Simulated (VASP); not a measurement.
# Pb in VASP: single point with PBE

Aim: the single point of Pb with PBE.

All numbers are computed with VASP 6.6.1; they aren't measurements. Logs are shortened: lines on timing, memory, paths and dates and some standing lists are left out, and cuts for length are marked.

### Step 1. The cell of the first run

The cell holds a sublattice, 1 atom: a = 4.385 Å, b = 4.385 Å, c = 5.731 Å, α = 112.49°, β = 112.49°, γ = 90.00°.

### Step 2. Single point, PBE

Contents of INCAR:

```
PREC = Accurate
ENCUT = 400
EDIFF = 1E-6
ISMEAR = 0
SIGMA = 0.1
LREAL = F
LASPH = T
NELM = 120
ALGO = Normal
ISIF = 2
LWAVE = F
LCHARG = F
GGA = PE
NBANDS = 13
GGA_COMPAT = F
```

Contents of KPOINTS:

```
Automatic mesh
0
Gamma
  8 8 8
```

Contents of POSCAR:

```
Pb
1.0
    4.3845216000      0.0000000000      0.0000000000
    0.0000000000      4.3845216000      0.0000000000
   -2.1922608000     -2.1922608000      4.8196023200
Pb
1
Direct
    0.0000000000      0.0000000000      0.0000000000
```

Potentials or basis: VASP PAW PBE potentials, release 64 (Pb_d).

Launch:

```sh
> cat potpaw_PBE.64/Pb_d/POTCAR > POTCAR
> mpirun -np 1 vasp_std > vasp.out
```

OUTCAR:

```text
PREC = Accurate
   ENCUT = 400
   EDIFF = 1E-6
   ISMEAR = 0
   LREAL = F
   LASPH = T
   NELM = 120
   ISIF = 2
   GGA = PE

 ion  position               nearest neighbor table
   1  0.000  0.000  0.000-

  LATTYP: Found a body centered tetragonal cell.
 ALAT       =     4.3845216000
 C/A-ratio  =     2.1984621173

  Lattice vectors:

 A1 = (   2.1922608000,  -2.1922608000,  -4.8196023200)
 A2 = (  -2.1922608000,   2.1922608000,  -4.8196023200)
 A3 = (   2.1922608000,   2.1922608000,   4.8196023200)

Analysis of symmetry for initial positions (statically):
=====================================================================
 Subroutine PRICEL returns:
 Original cell was already a primitive cell.

 Routine SETGRP: Setting up the symmetry group for a
 body centered tetragonal supercell.

 Subroutine GETGRP returns: Found 16 space group operations
 (whereof 16 operations were pure point group operations)
 out of a pool of 16 trial point group operations.

The static configuration has the point symmetry D_4h.

Analysis of symmetry for dynamics (positions and initial velocities):
=====================================================================
 Subroutine PRICEL returns:
 Original cell was already a primitive cell.

 Routine SETGRP: Setting up the symmetry group for a
 body centered tetragonal supercell.

 Subroutine GETGRP returns: Found 16 space group operations
 (whereof 16 operations were pure point group operations)
 out of a pool of 16 trial point group operations.

The dynamic configuration has the point symmetry D_4h.

 Subroutine INISYM returns: Found 16 space group operations
 (whereof 16 operations are pure point group operations),
 and found     1 'primitive' translations

----------------------------------------------------------------------------------------

                                     Primitive cell

  volume of cell :      92.6522

  direct lattice vectors                    reciprocal lattice vectors
     4.384521600  0.000000000  0.000000000     0.228075054  0.000000000  0.103742999
     0.000000000  4.384521600  0.000000000     0.000000000  0.228075054  0.103742999
    -2.192260800 -2.192260800  4.819602320     0.000000000  0.000000000  0.207485999

  length of vectors
     4.384521600  4.384521600  5.730670236     0.250561051  0.250561051  0.207485999

  position of ions in fractional coordinates (direct lattice)
     0.000000000  0.000000000  0.000000000

  ion indices of the primitive-cell ions
   primitive index   ion index
                 1           1

----------------------------------------------------------------------------------------

 KPOINTS: Automatic mesh

Automatic generation of k-mesh.
 Grid dimensions read from file:
 generate k-points for:    8    8    8

 Generating k-lattice:

  Cartesian coordinates                     Fractional coordinates (reciprocal lattice)
     0.028509382  0.000000000  0.012967875     0.125000000  0.000000000  0.000000000
     0.000000000  0.028509382  0.012967875     0.000000000  0.125000000  0.000000000
     0.000000000  0.000000000  0.025935750     0.000000000  0.000000000  0.125000000

  Length of vectors
     0.031320131  0.031320131  0.025935750

  Shift w.r.t. Gamma in fractional coordinates (k-lattice)
     0.000000000  0.000000000  0.000000000

 Subroutine IBZKPT returns following result:
 ===========================================

 Found     59 irreducible k-points:

 Following reciprocal coordinates:
            Coordinates               Weight
  0.000000  0.000000  0.000000      1.000000
  0.125000  0.000000  0.000000      8.000000
  0.250000  0.000000  0.000000      8.000000
  0.375000  0.000000  0.000000      8.000000
  0.500000  0.000000  0.000000      4.000000
  0.125000  0.125000  0.000000      8.000000
[... 16 lines left out ...]
  0.125000  0.000000  0.125000      8.000000
  0.250000  0.000000  0.125000      8.000000
 [... further k-points ...]
   k-points           NKPTS =     59   k-points in BZ     NKDIM =     59   number of bands    NBANDS=     13
   number of dos      NEDOS =    301   number of ions     NIONS =      1
   total plane-waves  NPLWV =  36000
   dimension x,y,z NGX =    30 NGY =   30 NGZ =   40
   dimension x,y,z NGXF=    60 NGYF=   60 NGZF=   80
   ions per type =               1
   NGX,Y,Z   is equivalent  to a cutoff of  11.37, 11.37, 11.60 a.u.
   NGXF,Y,Z  is equivalent  to a cutoff of  22.75, 22.75, 23.21 a.u.
 SYSTEM =  unknown system
   PREC   = accura    normal or accurate (medium, high low for compatibility)
   ISTART =      0    job   : 0-new  1-cont  2-samecut
   ICHARG =      2    charge: 1-file 2-atom 10-const
   ISPIN  =      1    spin polarized calculation?
   LNONCOLLINEAR =      F non collinear calculations
   LSORBIT =      F    spin-orbit coupling
   LASPH  =      T    aspherical Exc in radial PAW
   ENCUT  =  400.0 eV  29.40 Ry    5.42 a.u.   7.15  7.15  9.35*2*pi/ulx,y,z
   NELM   =    120;   NELMIN=  2; NELMDL= -5     # of ELM steps
   EDIFF  = 0.1E-05   stopping-criterion for ELM
   LREAL  =      F    real-space projection
   EDIFFG = 0.1E-04   stopping-criterion for IOM
   NSW    =      0    number of steps for IOM
   IBRION =     -1    ionic relax: 0-MD 1-quasi-New 2-CG
   NFREE  =      0    steps in history (QN), initial steepest desc. (CG)
   ISIF   =      2    stress and relaxation
   ISYM   =      2    0-nonsym 1-usesym 2-fastsym
   POTIM  = 0.5000    time-step for ionic-motion
   TEBEG  =    0.0;   TEEND  =   0.0 temperature during run
   PSTRESS=    0.0 pullay stress
   NELECT =      14.0000    total number of electrons
   NUPDOWN=      -1.0000    fix difference up-down
   EMIN   =  10.00;   EMAX   =-10.00  energy-range for DOS
   EFERMI =   0.00;   METHOD = LEGACY
   ISMEAR =     0;   SIGMA  =   0.10  broadening in eV -4-tet -1-fermi 0-gaus
   EFERMI_NEDOS =   21; number of points for ismear=-14 and -15
   IALGO  =     38    algorithm
   IMIX   =      4    mixing-type and parameters
     AMIX     =   0.40;   BMIX     =  1.00
     AMIX_MAG =   1.60;   BMIX_MAG =  1.00
  volume/ion in A,a.u.               =      92.65       625.25
  Fermi-wavevector in a.u.,A,eV,Ry     =   0.871965  1.647775 10.344818  0.760323
  Thomas-Fermi vector in A             =   1.991147
   LORBIT       =      0    0 simple, 1 ext, 2 COOP (PROOUT), +10 PAW based schemes
   GGA     = PE    functional components
   LHFCALC =     F    Hartree Fock is set to
   AEXX    =    0.0000 exact exchange contribution
   IVDW    =     0    specifies the selected vdW correction
   LEPSILON=     F    determine dielectric tensor
   LRPA    =     F    only Hartree local field effects (RPA)
 non-spin polarized calculation
 Gauss-broadening in eV      SIGMA  =   0.10
  energy-cutoff  :      400.00
  volume of cell :       92.65
 maximum number of plane-waves:      1698
 NGX is ok and might be reduce to    30
   NGX = 15   NGY = 15   NGZ = 19

 number of electron      14.0000004 magnetization

 Free energy of the ion-electron system (eV)
  ---------------------------------------------------
  ext. energy  EPLUGINS =         0.00000000
  ---------------------------------------------------
  free energy    TOTEN  =        -1.80173851 eV

  energy without entropy =       -1.79091055  energy(sigma->0) =       -1.79632453

 E-fermi :  -0.1552     XC(G=0):  -5.8088

 val. band max:       -0.1735360060   @ k =   0.2500   0.0000   0.0000
 cond. band min:      -0.1479051140   @ k =   0.5000   0.3750   0.0000
 fundamental gap:      0.0256308920
 Fermi energy:        -0.1552041113

 k-point     1 :       0.0000    0.0000    0.0000
  band No.  band energies     occupation
      1     -17.6713      2.00000
      2     -17.6316      2.00000
      3     -17.6316      2.00000
      4     -17.5608      2.00000
      5     -17.5366      2.00000
      6      -8.7346      2.00000
      7       0.6326      0.00000
      8       2.0062      0.00000
      9       2.0062      0.00000
     10       2.6263      0.00000
     11       6.0410      0.00000
     12       6.6850      0.00000
     13       7.8588      0.00000

 k-point     2 :       0.1250    0.0000    0.0000
  band No.  band energies     occupation
      1     -17.6703      2.00000
      2     -17.6325      2.00000
      3     -17.6314      2.00000
      4     -17.5580      2.00000
      5     -17.5376      2.00000
      6      -8.6808      2.00000
      7       0.5095      0.00000
      8       1.1551      0.00000
      9       2.0520      0.00000
     10       3.2963      0.00000
     11       6.1770      0.00000
     12       6.6991      0.00000
     13       7.3043      0.00000

 k-point     3 :       0.2500    0.0000    0.0000
  band No.  band energies     occupation
      1     -17.6681      2.00000
      2     -17.6348      2.00000
      3     -17.6311      2.00000
      4     -17.5510      2.00000
      5     -17.5398      2.00000
      6      -8.5429      2.00000
      7      -0.1735      1.20456
      8       0.5804      0.00000
      9       2.1691      0.00000
     10       3.9282      0.00000
     11       5.7305      0.00000
     12       6.5971      0.00000
     13       8.7349      0.00000
[... 305 lines left out ...]
 k-point    23 :       0.1250    0.0000    0.1250
  band No.  band energies     occupation
      1     -17.6701      2.00000
      2     -17.6323      2.00000
      3     -17.6312      2.00000
      4     -17.5580      2.00000
      5     -17.5376      2.00000
      6      -8.6514      2.00000
      7      -0.1227      0.64544
      8       1.1964      0.00000
      9       1.9867      0.00000
     10       4.0451      0.00000
     11       5.8518      0.00000
     12       6.7615      0.00000
     13       7.7311      0.00000

 k-point    24 :       0.2500    0.0000    0.1250
  band No.  band energies     occupation
      1     -17.6679      2.00000
      2     -17.6346      2.00000
      3     -17.6309      2.00000
      4     -17.5511      2.00000
      5     -17.5398      2.00000
      6      -8.5113      2.00000
      7      -0.4371      1.99993
      8       0.2811      0.00000
      9       2.1008      0.00000
     10       4.5265      0.00000
     11       5.8149      0.00000
     12       7.1780      0.00000
     13       8.7712      0.00000

 [... further k-points ...]

------------------------ aborting loop because EDIFF is reached ----------------------------------------

  FORCE on cell =-STRESS in cart. coord.  units (eV):
  Direction    XX          YY          ZZ          XY          YZ          ZX
  --------------------------------------------------------------------------------------
  -------------------------------------------------------------------------------------
  Total       -2.3218990     -2.3218990     -1.2672244      0.0000000      0.0000000      0.0000000
  in kB      -40.1511772    -40.1511772    -21.9133341      0.0000000      0.0000000      0.0000000
  external PRESSURE =     -34.0718962 kB  Pullay stress =       0.0000000 kB

 VOLUME and BASIS-vectors are now :
 -----------------------------------------------------------------------------
  energy-cutoff  :      400.00
  volume of cell :       92.65
      direct lattice vectors                 reciprocal lattice vectors
     4.384521600  0.000000000  0.000000000     0.228075054  0.000000000  0.103742999
     0.000000000  4.384521600  0.000000000     0.000000000  0.228075054  0.103742999
    -2.192260800 -2.192260800  4.819602320     0.000000000  0.000000000  0.207485999

 POSITION                                       TOTAL-FORCE (eV/Angst)
 -----------------------------------------------------------------------------------
      0.00000      0.00000      0.00000        -0.000000      0.000000      0.000000
 -----------------------------------------------------------------------------------
    total drift:                               -0.000000      0.000000     -0.000000

  FREE ENERGIE OF THE ION-ELECTRON SYSTEM (eV)
  ---------------------------------------------------
  free  energy   TOTEN  =        -1.8017385108 eV

  energy  without entropy=       -1.7909105523  energy(sigma->0) =       -1.79632453
```

Wall time 36 s (1 thread of AMD EPYC 7R43 (Zen 3), shared host); peak memory 0.16 GiB.

What came out:

```yaml
Free_energy: -1.8017 eV
Pressure: -3.4 GPa
Band_gap_on_the_k_mesh: zero (bands 7 and 8 overlap by 1.20 eV)
```

Caveat: spin-orbit coupling is left out, which moves the levels of the heavy elements.

The gap in the log of VASP goes by the Fermi energy; the results here count the filled bands.